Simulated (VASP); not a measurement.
# ScAsS (P-6m2) in VASP: single point with PBE

Aim: the single point of ScAsS with PBE.

Everything below comes from runs of VASP 6.6.1. Logs are shortened: lines on timing, memory, paths and dates and some standing lists are left out, and cuts for length are marked.

**1. The cell of the first run**

It takes space group P-6m2 (No. 187, hexagonal). The conventional cell has a = 4.487 Å, b = 4.487 Å, c = 3.227 Å, α = 90.00°, β = 90.00°, γ = 120.00°. Within 4.0 Å of Sc (site symmetry -6m2) lie 6 S at 3.05 Å and 6 As at 3.05 Å and 2 Sc at 3.23 Å. Within 3.4 Å of As (site symmetry -6m2) lie 3 S at 2.59 Å and 6 Sc at 3.05 Å and 2 As at 3.23 Å. Within 3.4 Å of S (site symmetry -6m2) lie 3 As at 2.59 Å and 6 Sc at 3.05 Å and 2 S at 3.23 Å.

**2. Single point, PBE**

File POSCAR:

```
ScAsS
1.0
    4.4871009692      0.0000000000      0.0000000000
   -2.2435504846      3.8859434286      0.0000000000
    0.0000000000      0.0000000000      3.2271261781
Sc As S
1 1 1
Direct
    0.6666666667      0.3333333333      0.0000000000
    0.0000000000      0.0000000000      0.5000000000
    0.3333333333      0.6666666667      0.5000000000
```

File INCAR.step1:

```
SYSTEM = ScAsS
ALGO     = Normal         ! electronic algorithm
EDIFF    = 1E-6           ! SCF threshold, eV
ENCUT    = 400            ! plane-wave cutoff, eV
GGA      = PE             ! functional
GGA_COMPAT= .FALSE.      
ISIF     = 2              ! what is computed and relaxed
ISMEAR   = 0              ! smearing method
LASPH    = .TRUE.         ! aspherical terms in the spheres
LCHARG   = .TRUE.         ! write CHGCAR
LMAXMIX  = 4              ! l up to which the mixer works
LORBIT   = 11             ! projections on sites
LREAL    = .FALSE.        ! projectors in reciprocal space
LWAVE    = .FALSE.        ! write WAVECAR
NBANDS   = 18             ! bands
NEDOS    = 2001           ! points of the DOS
NELM     = 120            ! most SCF steps
PREC     = Accurate       ! precision mode
SIGMA    = 0.1            ! smearing width, eV
```

File KPOINTS.step1:

```
k-points
0
G
  12 12 14
  0 0 0
```

File INCAR.step2:

```
SYSTEM = ScAsS
ALGO     = Normal         ! electronic algorithm
EDIFF    = 1E-6           ! SCF threshold, eV
ENCUT    = 400            ! plane-wave cutoff, eV
GGA      = PE             ! functional
GGA_COMPAT= .FALSE.      
ICHARG   = 11             ! starting density
ISIF     = 2              ! what is computed and relaxed
ISMEAR   = -5             ! smearing method
LASPH    = .TRUE.         ! aspherical terms in the spheres
LCHARG   = .FALSE.        ! write CHGCAR
LMAXMIX  = 4              ! l up to which the mixer works
LORBIT   = 10             ! projections on sites
LREAL    = .FALSE.        ! projectors in reciprocal space
LWAVE    = .FALSE.        ! write WAVECAR
NBANDS   = 18             ! bands
NEDOS    = 2001           ! points of the DOS
NELM     = 120            ! most SCF steps
PREC     = Accurate       ! precision mode
SIGMA    = 0.1            ! smearing width, eV
```

File KPOINTS.step2:

```
k-points
0
G
  18 18 21
  0 0 0
```

Potentials or basis: VASP PAW PBE potentials, release 64 (Sc_sv, As, S).

Started as:

```sh
cat potpaw_PBE.64/Sc_sv/POTCAR potpaw_PBE.64/As/POTCAR potpaw_PBE.64/S/POTCAR > POTCAR
cp INCAR.step1 INCAR
cp KPOINTS.step1 KPOINTS
mpirun -np 1 vasp_std > vasp.out
cp INCAR.step2 INCAR
cp KPOINTS.step2 KPOINTS
mpirun -np 1 vasp_std > vasp.out
```

OUTCAR:

```text
SYSTEM = ScAsS
   EDIFF = 1E-6
   ENCUT = 400
   GGA = PE
   ICHARG = 11
   ISIF = 2
   ISMEAR = -5
   LASPH = .TRUE.
   LORBIT = 10
   LREAL = .FALSE.
   NELM = 120
   PREC = Accurate

 ion  position               nearest neighbor table
   1  0.667  0.333  0.000-   3 3.05   3 3.05   3 3.05   3 3.05   2 3.05   2 3.05   2 3.05   2 3.05
                             2 3.05   2 3.05   3 3.05   3 3.05
   2  0.000  0.000  0.500-   3 2.59   3 2.59   3 2.59   1 3.05   1 3.05   1 3.05   1 3.05   1 3.05
                             1 3.05
   3  0.333  0.667  0.500-   2 2.59   2 2.59   2 2.59   1 3.05   1 3.05   1 3.05   1 3.05   1 3.05
                             1 3.05

  LATTYP: Found a hexagonal cell.
 ALAT       =     4.4871009692
 C/A-ratio  =     0.7192007045

  Lattice vectors:

 A1 = (   4.4871009692,   0.0000000000,   0.0000000000)
 A2 = (  -2.2435504846,   3.8859434286,   0.0000000000)
 A3 = (   0.0000000000,   0.0000000000,   3.2271261781)

Analysis of symmetry for initial positions (statically):
=====================================================================
 Subroutine PRICEL returns:
 Original cell was already a primitive cell.

 Routine SETGRP: Setting up the symmetry group for a
 hexagonal supercell.

 Subroutine GETGRP returns: Found 12 space group operations
 (whereof 12 operations were pure point group operations)
 out of a pool of 24 trial point group operations.

The static configuration has the point symmetry D_3h.

Analysis of symmetry for dynamics (positions and initial velocities):
=====================================================================
 Subroutine PRICEL returns:
 Original cell was already a primitive cell.

 Routine SETGRP: Setting up the symmetry group for a
 hexagonal supercell.

 Subroutine GETGRP returns: Found 12 space group operations
 (whereof 12 operations were pure point group operations)
 out of a pool of 24 trial point group operations.

The dynamic configuration has the point symmetry D_3h.

 Subroutine INISYM returns: Found 12 space group operations
 (whereof 12 operations are pure point group operations),
 and found     1 'primitive' translations

----------------------------------------------------------------------------------------

                                     Primitive cell

  volume of cell :      56.2702

  direct lattice vectors                    reciprocal lattice vectors
     4.487100969  0.000000000  0.000000000     0.222861043  0.128668883  0.000000000
[... 98 lines left out ...]
   POTIM  = 0.5000    time-step for ionic-motion
   TEBEG  =    0.0;   TEEND  =   0.0 temperature during run
   PSTRESS=    0.0 pullay stress
   NELECT =      22.0000    total number of electrons
   NUPDOWN=      -1.0000    fix difference up-down
   EMIN   =  10.00;   EMAX   =-10.00  energy-range for DOS
   EFERMI =   0.00;   METHOD = LEGACY
   ISMEAR =    -5;   SIGMA  =   0.10  broadening in eV -4-tet -1-fermi 0-gaus
   EFERMI_NEDOS =   21; number of points for ismear=-14 and -15
   IALGO  =     38    algorithm
   IMIX   =      4    mixing-type and parameters
     AMIX     =   0.40;   BMIX     =  1.00
     AMIX_MAG =   1.60;   BMIX_MAG =  1.00
  volume/ion in A,a.u.               =      18.76       126.58
  Fermi-wavevector in a.u.,A,eV,Ry     =   1.197079  2.262152 19.497137  1.432999
  Thomas-Fermi vector in A             =   2.333003
   LORBIT       =     10    0 simple, 1 ext, 2 COOP (PROOUT), +10 PAW based schemes
   GGA     = PE    functional components
   LHFCALC =     F    Hartree Fock is set to
   AEXX    =    0.0000 exact exchange contribution
   IVDW    =     0    specifies the selected vdW correction
   LEPSILON=     F    determine dielectric tensor
   LRPA    =     F    only Hartree local field effects (RPA)
 non-spin polarized calculation
 Fermi weights with tetrahedron method with Bloechl corrections
  energy-cutoff  :      400.00
  volume of cell :       56.27
 maximum number of plane-waves:      1048
 NGX is ok and might be reduce to    30

 number of electron      22.0000001 magnetization

 Free energy of the ion-electron system (eV)
  ---------------------------------------------------
  ext. energy  EPLUGINS =         0.00000000
  ---------------------------------------------------
  free energy    TOTEN  =       -16.30863875 eV

  energy without entropy =      -16.30863875  energy(sigma->0) =      -16.30863875

 E-fermi :   6.5377     XC(G=0): -10.6470

 val. band max:        6.5770682999   @ k =   0.2222   0.1667   0.0952
 cond. band min:       6.5233275670   @ k =   0.3333   0.2778   0.0952
 fundamental gap:     -0.0537407329
 Fermi energy:         6.5376860043

 k-point     1 :       0.0000    0.0000    0.0000
  band No.  band energies     occupation
      1     -43.7955      2.00000
      2     -22.4112      2.00000
      3     -22.4112      2.00000
      4     -22.3094      2.00000
      5      -8.6821      2.00000
      6      -2.7791      2.00000
[... 481 lines left out ...]
      5      -7.6359      2.00000
      6      -5.2899      2.00000
[... 10 lines left out ...]
     17      10.3775      0.00000
     18      11.2520      0.00000

 [... further k-points ...]

------------------------ aborting loop because EDIFF is reached ----------------------------------------

  FORCE on cell =-STRESS in cart. coord.  units (eV):
  Direction    XX          YY          ZZ          XY          YZ          ZX
  --------------------------------------------------------------------------------------
  -------------------------------------------------------------------------------------
  Total        0.0068596      0.0068596      0.0191544      0.0000000      0.0000000      0.0000000
  in kB        0.1953138      0.1953138      0.5453815      0.0000000      0.0000000      0.0000000
  external PRESSURE =       0.3120030 kB  Pullay stress =       0.0000000 kB

 VOLUME and BASIS-vectors are now :
 -----------------------------------------------------------------------------
  energy-cutoff  :      400.00
  volume of cell :       56.27
      direct lattice vectors                 reciprocal lattice vectors
     4.487100969  0.000000000  0.000000000     0.222861043  0.128668883  0.000000000
    -2.243550485  3.885943429  0.000000000     0.000000000  0.257337766  0.000000000
     0.000000000  0.000000000  3.227126178     0.000000000  0.000000000  0.309873226

 POSITION                                       TOTAL-FORCE (eV/Angst)
 -----------------------------------------------------------------------------------
      2.24355      1.29531      0.00000         0.000000      0.000000      0.000000
      0.00000      0.00000      1.61356        -0.000000      0.000000      0.000000
     -0.00000      2.59063      1.61356        -0.000000      0.000000      0.000000
 -----------------------------------------------------------------------------------
    total drift:                               -0.003392      0.001959     -0.000000

  FREE ENERGIE OF THE ION-ELECTRON SYSTEM (eV)
  ---------------------------------------------------
  free  energy   TOTEN  =       -16.3086387522 eV

  energy  without entropy=      -16.3086387522  energy(sigma->0) =      -16.30863875

 total charge

# of ion       s       p       d       tot
------------------------------------------
    1        2.151   6.076   1.035   9.262
    2        1.310   1.351   0.059   2.719
    3        1.400   2.224   0.000   3.624
--------------------------------------------------
tot          4.861   9.651   1.094  15.605
```

OUTCAR.step1:

```text
SYSTEM = ScAsS
   EDIFF = 1E-6
   ENCUT = 400
   GGA = PE
   ISIF = 2
   ISMEAR = 0
[... 739 lines left out ...]
    total drift:                               -0.000000      0.000000      0.000000

  FREE ENERGIE OF THE ION-ELECTRON SYSTEM (eV)
  ---------------------------------------------------
  free  energy   TOTEN  =       -16.3189448462 eV

  energy  without entropy=      -16.3094428215  energy(sigma->0) =      -16.31419383

 total charge

# of ion       s       p       d       tot
------------------------------------------
    1        2.151   6.076   1.036   9.263
    2        1.310   1.351   0.058   2.720
    3        1.400   2.224   0.000   3.624
--------------------------------------------------
tot          4.861   9.650   1.094  15.606
```

Run time: 5.1 min. Hardware: 1 thread of Intel Xeon (Emerald Rapids), shared host; peak memory 0.41 GiB.

Results:

- Valence electrons inside the program's atomic spheres: Sc 9.26; As 2.72; S 3.62
